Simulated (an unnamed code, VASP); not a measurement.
**Two plane-wave programs on W2AuN3**

File INCAR:

```
ALGO = Normal
EDIFF = 1E-7
EDIFFG = -0.08
ENCUT = 600
GGA = PE
GGA_COMPAT = F
IBRION = 2
ISIF = 3
ISMEAR = 0
LASPH = T
LCHARG = F
LREAL = F
LWAVE = F
NELM = 120
NELMIN = 4
NSW = 36
PREC = Accurate
SIGMA = 0.15
```

The input KPOINTS:

```
k-points
0
Gamma
  3 3 3
```

POSCAR

```
W2AuN3
1.0
    2.7100061700      1.5646227900      3.2236322700
   -2.7100061700      1.5646227900      3.2236322700
    0.0000000000     -3.1292455800      3.2236322700
W Au N
2 1 3
Direct
    0.7226647100      0.7226647100      0.7226647100
    0.2773352900      0.2773352900      0.2773352900
    0.5000000000      0.5000000000      0.5000000000
    0.0000000000      0.0000000000      0.5000000000
    0.5000000000      0.0000000000      0.0000000000
    0.0000000000      0.5000000000      0.0000000000
```

Input for the unnamed code:

```yaml
crystal:
  lattice:
    - [2.71000617, 1.56462279, 3.22363227]
    - [-2.71000617, 1.56462279, 3.22363227]
    - [0.0, -3.12924558, 3.22363227]
  atoms:
    - { symbol: W, position: [0.72266471, 0.72266471, 0.72266471] }
    - { symbol: W, position: [0.27733529, 0.27733529, 0.27733529] }
    - { symbol: Au, position: [0.5, 0.5, 0.5] }
    - { symbol: "N", position: [0.0, 0.0, 0.5] }
    - { symbol: "N", position: [0.5, 0.0, 0.0] }
    - { symbol: "N", position: [0.0, 0.5, 0.0] }
basis:
  ecutwfc: 420
kpoints:
  mp_grid: { grid: [3, 3, 3] }
hamiltonian:
  xc: pbe
scf:
  occupations: { method: gaussian, width: 0.15 }
  lower_state_search: "off"
output:
  forces: true
  stress: true
  eigenvalues: true
relax:
  adjacent_minimum: "off"
  f_tol: 0.08
  max_steps: 16
  cell: { stress_tol: 0.8 }
```

Alike in both runs: task relaxation of cell and atoms; functional PBE; k mesh 3 × 3 × 3; occupations gaussian, width 0.15 eV; no spin polarisation.

```csv
,VASP,unnamed code
version,VASP 6.6.1,unnamed code
potentials or method,"VASP PAW PBE potentials, release 64 (W_sv, Au, N), cutoff 600 eV","scalar-relativistic, plane waves, PAW"
valence electrons in the cell,54,62
```

|  | VASP | unnamed code | unnamed code less VASP |
| --- | --- | --- | --- |
| gap on the k mesh at the Fermi level, each at its own relaxed structure (eV) | none | none | - |
| relaxed volume (Å³/atom) | 17.47 | 17.41 | -0.064 |
| relaxed cell length with the largest relative difference (Å) | 4.782 | 4.778 | -0.0045 |

A gap of «none» marks a metal or a gap that the smearing closes. VASP's potentials hold 54 valence electrons a cell and the unnamed code's 62, so a difference there can come from the potentials and not from the codes.

The k mesh is coarse, so the values compare programs but aren't converged. Spin-orbit coupling is off throughout. Noted on VASP's run: the volume moved by over 15 %.

How long it took:

|  | unnamed code | VASP |
| --- | --- | --- |
| wall time | 17 s | not given |
| run on | 1 thread | 1 core |
| processor | Arm Neoverse V1 | Intel Xeon 8259CL |
| launch command | `dft run input.yaml --threads 1 --pin off --max-ram 2560MiB --backend cpu --events-out ev --progress --plain --runs-dir out` | `mpirun -np 1 vasp_std > vasp.out` |

Each run was timed once on a shared host, so it is rough. The unnamed code's time covers its whole relaxation, of 9 steps. The unnamed code was a development build. These times show the scale of the cost.
